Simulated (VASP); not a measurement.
# MnSi (P2_13) in VASP: relaxation of cell and atoms with PBEsol

Aim: the relaxation of cell and atoms of MnSi with PBEsol.

All numbers are computed with VASP 6.6.1; they aren't measurements. Logs are shortened: lines on timing, memory, paths and dates and some standing lists are left out, and cuts for length are marked.

## Step 1: The cell of the first run

The structure is cubic, space group P2_13 (No. 198). The conventional cell has a = 4.548 Å, b = 4.548 Å, c = 4.548 Å, α = 90.00°, β = 90.00°, γ = 90.00°. Mn (site symmetry 3) has 7 Si at 2.30 to 2.53 Å and 6 Mn at 2.79 Å within 3.0 Å. Si (site symmetry 3) has 7 Mn at 2.30 to 2.53 Å and 6 Si at 2.81 Å within 3.0 Å.

## Step 2: Relaxation of cell and atoms, PBEsol

Contents of INCAR:

```
ALGO     = Normal         # electronic algorithm
EDIFF    = 1E-6           # SCF threshold, eV
EDIFFG   = -0.002         # ionic threshold
ENCUT    = 600            # plane-wave cutoff, eV
GGA      = PS             # functional
IBRION   = 2              # ionic algorithm
ISIF     = 3              # what is computed and relaxed
ISMEAR   = 0              # smearing method
LASPH    = True           # aspherical terms in the spheres
LCHARG   = False          # write CHGCAR
LREAL    = False          # projectors in reciprocal space
LWAVE    = False          # write WAVECAR
NELM     = 100            # most SCF steps
NSW      = 80             # ionic steps
PREC     = Accurate       # precision mode
SIGMA    = 0.05           # smearing width, eV
```

Contents of KPOINTS:

```
k-points
0
Gamma
  8 8 8
```

Contents of POSCAR:

```
MnSi
1.0
    4.5480000000      0.0000000000      0.0000000000
    0.0000000000      4.5480000000      0.0000000000
    0.0000000000      0.0000000000      4.5480000000
Mn Si
4 4
Direct
    0.1380000000      0.1380000000      0.1380000000
    0.3620000000      0.8620000000      0.6380000000
    0.6380000000      0.3620000000      0.8620000000
    0.8620000000      0.6380000000      0.3620000000
    0.8460000000      0.8460000000      0.8460000000
    0.6540000000      0.1540000000      0.3460000000
    0.3460000000      0.6540000000      0.1540000000
    0.1540000000      0.3460000000      0.6540000000
```

Potentials or basis: VASP PAW PBE potentials, release 64 (Mn_pv, Si).

The run is started by

```
$ cat potpaw_PBE.64/Mn_pv/POTCAR potpaw_PBE.64/Si/POTCAR > POTCAR
$ mpirun -np 1 vasp_std > vasp.out
```

OUTCAR:

```text
EDIFF = 1E-6
   EDIFFG = -0.002
   ENCUT = 600
   GGA = PS
   IBRION = 2
   ISIF = 3
   ISMEAR = 0
   LASPH = True
   LREAL = False
   NELM = 100
   NSW = 80
   PREC = Accurate

 ion  position               nearest neighbor table
   1  0.138  0.138  0.138-   5 2.30   6 2.40   7 2.40   8 2.40   7 2.53   8 2.53   6 2.53   3 2.79
                             4 2.79   2 2.79   2 2.79   4 2.79   3 2.79
   2  0.362  0.862  0.638-   6 2.30   5 2.40   7 2.40   8 2.40   7 2.53   8 2.53   5 2.53   1 2.79
                             1 2.79   3 2.79   3 2.79   4 2.79   4 2.79
   3  0.638  0.362  0.862-   7 2.30   6 2.40   5 2.40   8 2.40   8 2.53   6 2.53   5 2.53   1 2.79
                             4 2.79   2 2.79   2 2.79   4 2.79   1 2.79
   4  0.862  0.638  0.362-   8 2.30   6 2.40   7 2.40   5 2.40   6 2.53   5 2.53   7 2.53   1 2.79
                             3 2.79   2 2.79   1 2.79   2 2.79   3 2.79
   5  0.846  0.846  0.846-   1 2.30   2 2.40   3 2.40   4 2.40   3 2.53   4 2.53   2 2.53   6 2.81
                             7 2.81   8 2.81   6 2.81   8 2.81   7 2.81
   6  0.654  0.154  0.346-   2 2.30   1 2.40   3 2.40   4 2.40   3 2.53   4 2.53   1 2.53   8 2.81
                             5 2.81   5 2.81   7 2.81   7 2.81   8 2.81
   7  0.346  0.654  0.154-   3 2.30   2 2.40   1 2.40   4 2.40   4 2.53   2 2.53   1 2.53   8 2.81
                             5 2.81   8 2.81   6 2.81   6 2.81   5 2.81
   8  0.154  0.346  0.654-   4 2.30   2 2.40   3 2.40   1 2.40   2 2.53   1 2.53   3 2.53   7 2.81
                             5 2.81   7 2.81   5 2.81   6 2.81   6 2.81

  LATTYP: Found a simple cubic cell.
 ALAT       =     4.5480000000

  Lattice vectors:

 A1 = (   4.5480000000,   0.0000000000,   0.0000000000)
 A2 = (   0.0000000000,   4.5480000000,   0.0000000000)
 A3 = (   0.0000000000,   0.0000000000,   4.5480000000)

Analysis of symmetry for initial positions (statically):
=====================================================================
 Subroutine PRICEL returns:
 Original cell was already a primitive cell.

 Routine SETGRP: Setting up the symmetry group for a
 simple cubic supercell.

 Subroutine GETGRP returns: Found 12 space group operations
 (whereof  3 operations were pure point group operations)
 out of a pool of 48 trial point group operations.

The static configuration has the point symmetry C_3 .
 The point group associated with its full space group is T   .

Analysis of symmetry for dynamics (positions and initial velocities):
=====================================================================
 Subroutine PRICEL returns:
 Original cell was already a primitive cell.

 Routine SETGRP: Setting up the symmetry group for a
 simple cubic supercell.

 Subroutine GETGRP returns: Found 12 space group operations
 (whereof  3 operations were pure point group operations)
 out of a pool of 48 trial point group operations.

The dynamic configuration has the point symmetry C_3 .
 The point group associated with its full space group is T   .

 Subroutine INISYM returns: Found 12 space group operations
 (whereof  3 operations are pure point group operations),
 and found     1 'primitive' translations

----------------------------------------------------------------------------------------

                                     Primitive cell

  volume of cell :      94.0722

  direct lattice vectors                    reciprocal lattice vectors
     4.548000000  0.000000000  0.000000000     0.219876869  0.000000000  0.000000000
     0.000000000  4.548000000  0.000000000     0.000000000  0.219876869  0.000000000
     0.000000000  0.000000000  4.548000000     0.000000000  0.000000000  0.219876869

  length of vectors
     4.548000000  4.548000000  4.548000000     0.219876869  0.219876869  0.219876869

  position of ions in fractional coordinates (direct lattice)
     0.138000000  0.138000000  0.138000000
     0.362000000  0.862000000  0.638000000
     0.638000000  0.362000000  0.862000000
     0.862000000  0.638000000  0.362000000
     0.846000000  0.846000000  0.846000000
     0.654000000  0.154000000  0.346000000
     0.346000000  0.654000000  0.154000000
     0.154000000  0.346000000  0.654000000

  ion indices of the primitive-cell ions
   primitive index   ion index
                 1           1
                 2           2
                 3           3
                 4           4
                 5           5
                 6           6
                 7           7
                 8           8

----------------------------------------------------------------------------------------

 KPOINTS: k-points

Automatic generation of k-mesh.
 Grid dimensions read from file:
 generate k-points for:    8    8    8

 Generating k-lattice:

  Cartesian coordinates                     Fractional coordinates (reciprocal lattice)
     0.027484609  0.000000000  0.000000000     0.125000000  0.000000000  0.000000000
     0.000000000  0.027484609  0.000000000     0.000000000  0.125000000  0.000000000
     0.000000000  0.000000000  0.027484609     0.000000000  0.000000000  0.125000000

  Length of vectors
     0.027484609  0.027484609  0.027484609

  Shift w.r.t. Gamma in fractional coordinates (k-lattice)
     0.000000000  0.000000000  0.000000000

 Subroutine IBZKPT returns following result:
 ===========================================

 Found     45 irreducible k-points:

 Following reciprocal coordinates:
            Coordinates               Weight
  0.000000  0.000000  0.000000      1.000000
  0.125000  0.000000  0.000000      6.000000
  0.250000  0.000000  0.000000      6.000000
  0.375000  0.000000  0.000000      6.000000
  0.500000  0.000000  0.000000      3.000000
  0.125000  0.125000  0.000000     12.000000
[... 16 lines left out ...]
  0.250000  0.125000  0.125000     24.000000
  0.375000  0.125000  0.125000     24.000000
 [... further k-points ...]
   k-points           NKPTS =     45   k-points in BZ     NKDIM =     45   number of bands    NBANDS=     40
   number of dos      NEDOS =    301   number of ions     NIONS =      8
   total plane-waves  NPLWV =  46656
   dimension x,y,z NGX =    36 NGY =   36 NGZ =   36
   dimension x,y,z NGXF=    72 NGYF=   72 NGZF=   72
   ions per type =               4   4
   NGX,Y,Z   is equivalent  to a cutoff of  13.16, 13.16, 13.16 a.u.
   NGXF,Y,Z  is equivalent  to a cutoff of  26.32, 26.32, 26.32 a.u.
 SYSTEM =  unknown system
   PREC   = accura    normal or accurate (medium, high low for compatibility)
   ISTART =      0    job   : 0-new  1-cont  2-samecut
   ICHARG =      2    charge: 1-file 2-atom 10-const
   ISPIN  =      1    spin polarized calculation?
   LNONCOLLINEAR =      F non collinear calculations
   LSORBIT =      F    spin-orbit coupling
   LASPH  =      T    aspherical Exc in radial PAW
   ENCUT  =  600.0 eV  44.10 Ry    6.64 a.u.   9.08  9.08  9.08*2*pi/ulx,y,z
   NELM   =    100;   NELMIN=  2; NELMDL= -5     # of ELM steps
   EDIFF  = 0.1E-05   stopping-criterion for ELM
   LREAL  =      F    real-space projection
   EDIFFG = -.2E-02   stopping-criterion for IOM
   NSW    =     80    number of steps for IOM
   IBRION =      2    ionic relax: 0-MD 1-quasi-New 2-CG
   NFREE  =      1    steps in history (QN), initial steepest desc. (CG)
   ISIF   =      3    stress and relaxation
   ISYM   =      2    0-nonsym 1-usesym 2-fastsym
   POTIM  = 0.5000    time-step for ionic-motion
   TEBEG  =    0.0;   TEEND  =   0.0 temperature during run
   PSTRESS=    0.0 pullay stress
   NELECT =      68.0000    total number of electrons
   NUPDOWN=      -1.0000    fix difference up-down
   EMIN   =  10.00;   EMAX   =-10.00  energy-range for DOS
   EFERMI =   0.00;   METHOD = LEGACY
   ISMEAR =     0;   SIGMA  =   0.05  broadening in eV -4-tet -1-fermi 0-gaus
   EFERMI_NEDOS =   21; number of points for ismear=-14 and -15
   IALGO  =     38    algorithm
   IMIX   =      4    mixing-type and parameters
     AMIX     =   0.40;   BMIX     =  1.00
     AMIX_MAG =   1.60;   BMIX_MAG =  1.00
  volume/ion in A,a.u.               =      11.76        79.35
  Fermi-wavevector in a.u.,A,eV,Ry     =   1.469233  2.776448 29.370157  2.158646
  Thomas-Fermi vector in A             =   2.584635
   LORBIT       =      0    0 simple, 1 ext, 2 COOP (PROOUT), +10 PAW based schemes
   GGA     = PS    functional components
   LHFCALC =     F    Hartree Fock is set to
   AEXX    =    0.0000 exact exchange contribution
   IVDW    =     0    specifies the selected vdW correction
   LEPSILON=     F    determine dielectric tensor
   LRPA    =     F    only Hartree local field effects (RPA)
 conjugate gradient relaxation of ions
 non-spin polarized calculation
 Gauss-broadening in eV      SIGMA  =   0.05
  energy-cutoff  :      600.00
  volume of cell :       94.07
 maximum number of plane-waves:      3178
   NGX = 19   NGY = 19   NGZ = 19

--------------------------------------- Ionic step        1  -------------------------------------------

 number of electron      68.0000085 magnetization

 Free energy of the ion-electron system (eV)
  ---------------------------------------------------
  ext. energy  EPLUGINS =         0.00000000
  ---------------------------------------------------
  free energy    TOTEN  =       -65.92687261 eV

  energy without entropy =      -65.91407112  energy(sigma->0) =      -65.92047186

------------------------ aborting loop because EDIFF is reached ----------------------------------------

  FORCE on cell =-STRESS in cart. coord.  units (eV):
  Direction    XX          YY          ZZ          XY          YZ          ZX
  --------------------------------------------------------------------------------------
  -------------------------------------------------------------------------------------
  Total       -7.7909410     -7.7909410     -7.7909410     -0.0000000      0.0000000     -0.0000000
  in kB     -132.6902866   -132.6902866   -132.6902866     -0.0000000      0.0000000     -0.0000000
  external PRESSURE =    -132.6902866 kB  Pullay stress =       0.0000000 kB
[... 107 lines left out ...]
  FREE ENERGIE OF THE ION-ELECTRON SYSTEM (eV)
  ---------------------------------------------------
  free  energy   TOTEN  =       -66.1760315811 eV

  energy  without entropy=      -66.1645383306  energy(sigma->0) =      -66.17028496

[... ionic steps 4 to 16 ...]

--------------------------------------- Ionic step       17  -------------------------------------------

 number of electron      67.9999990 magnetization

------------------------ aborting loop because EDIFF is reached ----------------------------------------

  FORCE on cell =-STRESS in cart. coord.  units (eV):
  Direction    XX          YY          ZZ          XY          YZ          ZX
  --------------------------------------------------------------------------------------
  -------------------------------------------------------------------------------------
  Total       -0.0182129     -0.0182129     -0.0182129     -0.0000000      0.0000000      0.0000000
  in kB       -0.3300775     -0.3300775     -0.3300775     -0.0000000      0.0000000      0.0000000
  external PRESSURE =      -0.3300775 kB  Pullay stress =       0.0000000 kB
[... 69 lines left out ...]
  energy  without entropy=      -66.1650124833  energy(sigma->0) =      -66.17075481

--------------------------------------- Ionic step       19  -------------------------------------------

 number of electron      67.9999990 magnetization

 Free energy of the ion-electron system (eV)
  ---------------------------------------------------
  ext. energy  EPLUGINS =         0.00000000
  ---------------------------------------------------
  free energy    TOTEN  =       -66.17649927 eV

  energy without entropy =      -66.16501842  energy(sigma->0) =      -66.17075885

 E-fermi :  11.5303     XC(G=0): -13.1477

 val. band max:       11.5188770151   @ k =   0.1250   0.1250   0.1250
 cond. band min:      11.5342294755   @ k =   0.2500   0.0000   0.0000
 fundamental gap:      0.0153524603
 Fermi energy:        11.5302528976

 k-point     1 :       0.0000    0.0000    0.0000
  band No.  band energies     occupation
      1     -36.1010      2.00000
      2     -36.1010      2.00000
      3     -36.1010      2.00000
      4     -36.0526      2.00000
      5     -36.0526      2.00000
      6     -36.0526      2.00000
[... 1021 lines left out ...]
     39      13.6554      0.00000
     40      14.2866      0.00000

 [... further k-points ...]

------------------------ aborting loop because EDIFF is reached ----------------------------------------

  FORCE on cell =-STRESS in cart. coord.  units (eV):
  Direction    XX          YY          ZZ          XY          YZ          ZX
  --------------------------------------------------------------------------------------
  -------------------------------------------------------------------------------------
  Total       -0.0151591     -0.0151591     -0.0151591      0.0000000      0.0000000     -0.0000000
  in kB       -0.2747747     -0.2747747     -0.2747747      0.0000000      0.0000000     -0.0000000
  external PRESSURE =      -0.2747747 kB  Pullay stress =       0.0000000 kB
[... 23 lines left out ...]
  FREE ENERGIE OF THE ION-ELECTRON SYSTEM (eV)
  ---------------------------------------------------
  free  energy   TOTEN  =       -66.1764992691 eV

  energy  without entropy=      -66.1650184248  energy(sigma->0) =      -66.17075885

 reached required accuracy - stopping structural energy minimisation
```

Wall time 61 min (1 thread of Intel Xeon 8259CL, shared host); peak memory 0.29 GiB.

Results:

```
Free energy                           : -66.1765 eV
Relaxed volume                        : 11.05 Å³/atom
Relaxed cell                          : a = 4.455 Å, b = 4.455 Å, c = 4.455 Å, α = 90.00°, β = 90.00°, γ = 90.00°
Space group after relaxing (to 0.1 Å) : P2_13 (No. 198)
Energy gained by relaxing             : 31.2 meV/atom
Ionic steps                           : 19
Pressure after relaxing               : 0.0 GPa
Band gap on the k mesh                : zero (bands 34 and 35 overlap by 0.50 eV)
```

The path:
```tsv
step	energy change (eV)	largest force (eV/Å)	pressure (GPa)	volume (Å³)
1	0.0000	0.2318	-13.27	94.07
2	0.2505	0.5562	24.25	81.43
3	-0.2492	0.0471	-0.32	88.55
4	-0.2493	0.0541	-0.03	88.44
5	-0.2492	0.0607	0.28	88.33
6	-0.2494	0.0015	-0.36	88.54
7	-0.2495	0.0229	-0.18	88.47
8	-0.2496	0.0062	0.03	88.38
9	-0.2496	0.0046	0.10	88.40
10	-0.2496	0.0052	0.06	88.41
11	-0.2496	0.0032	-0.14	88.43
12	-0.2496	0.0029	-0.21	88.41
13	-0.2496	0.0044	-0.09	88.41
14	-0.2496	0.0055	-0.02	88.41
15	-0.2496	0.0032	-0.05	88.41
16	-0.2496	0.0023	-0.04	88.40
17	-0.2496	0.0033	-0.03	88.40
18	-0.2496	0.0022	-0.04	88.40
19	-0.2496	0.0015	-0.03	88.39
```

Final structure:
```yaml
crystal:
  lattice:
    - [4.45454, 0.00000, 0.00000]
    - [0.00000, 4.45454, 0.00000]
    - [0.00000, 0.00000, 4.45454]
  atoms:
    - { symbol: Mn, position: [0.13782, 0.13782, 0.13782] }
    - { symbol: Mn, position: [0.36218, 0.86218, 0.63782] }
    - { symbol: Mn, position: [0.63782, 0.36218, 0.86218] }
    - { symbol: Mn, position: [0.86218, 0.63782, 0.36218] }
    - { symbol: Si, position: [0.84573, 0.84573, 0.84573] }
    - { symbol: Si, position: [0.65427, 0.15427, 0.34573] }
    - { symbol: Si, position: [0.34573, 0.65427, 0.15427] }
    - { symbol: Si, position: [0.15427, 0.34573, 0.65427] }
```

Caveat: the PAW data sets were made with another functional, which shifts forces and pressure a little; the run has no spin polarisation. Spin polarisation is off, so any magnetic state and its effect on volume and gap are missing.
